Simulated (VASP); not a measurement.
Write the native input for VASP 6.6.1 that does the following.

| Quantity | Value |
| --- | --- |
| Task | single point |
| Functional | LDA |
| Potentials or basis | VASP PAW LDA potentials, release 64 (Al, Si) |
| Cutoff | 400 eV |
| k mesh | 3 × 3 × 3 |
| Occupations | methfessel-paxton, width 0.1 eV |
| Spin | no spin polarisation |
| Dipole correction | no |
| Further INCAR settings | ALGO = Normal; EDIFF = 1e-06; NBANDS = 40 |

The structure of Al16Si (a cell with a defect) lies in POSCAR:

```
Al16Si
1.0
   -4.0389296000      4.0389296000      4.0389296000
    4.0389296000     -4.0389296000      4.0389296000
    4.0389296000      4.0389296000     -4.0389296000
Al Si
16 1
Direct
    0.0000922100      0.0142303900      0.0410519000
   -0.0105246000      0.2356513200      0.7484379400
    0.0012605300      0.4353389300      0.4711473700
   -0.0087511600      0.7541043600      0.2803244600
    0.3204742900      0.0731919800      0.7895054900
    0.2610435700      0.2544297900      0.5079226600
    0.2206531600      0.4863488100      0.2333207900
    0.2483680500      0.7539364200      0.0230652800
    0.4885175100      0.0217338400      0.5008717900
    0.5074067100      0.2720427500      0.2662767300
    0.4868556200      0.5161158300     -0.0064652200
    0.4891160700      0.7542304800      0.7464245100
    0.7247986500     -0.0077539100      0.2319500000
    0.7608955700      0.2541241900      0.0079719200
    0.7401830000      0.4938056600      0.7803965000
    0.6542375400      0.7537288100      0.4390068100
    0.9736429600      0.7546816700      0.6809276900
```

These files were run (other wordings do the same):

INCAR

```
SYSTEM = Al16Si
  PREC = Accurate
  ENCUT = 400
  EDIFF = 1E-6
  ISMEAR = 1
  SIGMA = 0.1
  LREAL = .False.
  LASPH = .True.
  NELM = 120
  ALGO = Normal
  ISIF = 2
  LWAVE = .False.
  LCHARG = .True.
  GGA = CA
  LELF = .True.
  LVHAR = .True.
  NBANDS = 40
  GGA_COMPAT = .False.
```

KPOINTS

```
regular mesh
0
Gamma
  3 3 3
  0 0 0
```

Potentials or basis: VASP PAW LDA potentials, release 64 (Al, Si).

The run is started by

```console
$ cat potpaw_LDA.64/Al/POTCAR potpaw_LDA.64/Si/POTCAR > POTCAR
$ mpirun -np 1 vasp_std > vasp.out
```

Results of the run:

```yaml
Pressure: 6.5 GPa
Largest_force: 0.038 eV/Å
Band_gap_on_the_k_mesh: zero (bands 26 and 27 overlap by 1.29 eV)
```

Caveat: the k points lie up to 0.37 Å⁻¹ apart, too coarse for converged energies and pressures of a metal.

Run time: 3.8 min on 1 thread of Intel Xeon 8259CL, with other jobs on the host, peak memory 0.28 GiB.
